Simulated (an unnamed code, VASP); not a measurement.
Ge: VASP beside the unnamed code

File INCAR:

```
SYSTEM = Ge
PREC = Accurate ; ENCUT = 600
EDIFF = 1E-7 ; ISMEAR = 0
SIGMA = 0.1 ; LREAL = .FALSE.
LASPH = .TRUE. ; NELM = 80
ALGO = Normal ; ISIF = 3
LWAVE = .FALSE. ; LCHARG = .FALSE.
GGA = PE ; IBRION = 2
NSW = 90 ; EDIFFG = -0.04
```

The input KPOINTS:

```
regular mesh
0
G
  6 6 6
  0 0 0
```

The input POSCAR:

```
Ge
1.0
    0.0000000000      3.6044587500      3.8930590300
    1.7303109700      0.0000000000      3.8930590300
    1.7303109700      3.6044587500      0.0000000000
Ge
2
Direct
    0.2500000000      0.2500000000      0.2500000000
    0.0000000000      0.0000000000      0.0000000000
```

Input for the unnamed code:

```yaml
crystal:
  lattice:
    - [0.0, 3.60445875, 3.89305903]
    - [1.73031097, 0.0, 3.89305903]
    - [1.73031097, 3.60445875, 0.0]
  atoms:
    - { symbol: Ge, position: [0.25, 0.25, 0.25] }
    - { symbol: Ge, position: [0.0, 0.0, 0.0] }
basis:
  ecutwfc: 420
kpoints:
  mp_grid: { grid: [6, 6, 6] }
hamiltonian:
  xc: pbe
scf:
  occupations: { method: gaussian, width: 0.1 }
  lower_state_search: "off"
output:
  forces: true
  stress: true
  eigenvalues: true
relax:
  adjacent_minimum: "off"
  f_tol: 0.04
  max_steps: 70
  cell: { stress_tol: 0.4 }
```

Alike in both runs: task relaxation of cell and atoms; functional PBE; k mesh 6 × 6 × 6; occupations gaussian, width 0.1 eV; no spin polarisation.

|  | VASP | unnamed code |
| --- | --- | --- |
| version | VASP 6.6.1 | unnamed code |
| potentials or method | VASP PAW PBE potentials, release 64 (Ge_d), cutoff 600 eV | scalar-relativistic, plane waves, PAW |
| valence electrons in the cell | 28 | 28 |

The unnamed code gave:

```
gap on the k mesh at the Fermi level, each at its own relaxed structure (eV) : none
relaxed volume (Å³/atom)                                                     : 19.24
relaxed length of the cell vector where the two differ most in proportion (Å)              : 3.957
```

Task: What did VASP give for the same quantities?

Result: gap on the k mesh at the Fermi level, each at its own relaxed structure (eV): none; relaxed volume (Å³/atom): 19.26; relaxed length of the cell vector where the two differ most in proportion (Å): 3.966.

A gap of «none» marks a metal or a gap that the smearing closes.

The k mesh is coarse, so the values compare programs but aren't converged. Noted on VASP's run: the volume moved by over 15 %.

Run times:

|  | VASP | unnamed code |
| --- | --- | --- |
| wall time | not given | 59 s |
| run on | 1 core | 1 thread |
| processor | Intel Xeon Platinum 8259CL (Skylake/Cascade Lake) | Intel Xeon at 2.5 GHz (Skylake/Cascade Lake) |
| launch command | `mpirun -np 1 vasp_std > vasp.out` | `dft run input.yaml --threads 1 --pin off --max-ram 2560MiB --backend cpu --events-out ev --progress --plain --runs-dir out` |

Each time is that of a single run on a host shared with other jobs, which can slow it. The unnamed code's time covers its whole relaxation, of 10 steps. The unnamed code was a development build. These times show the scale of the cost.
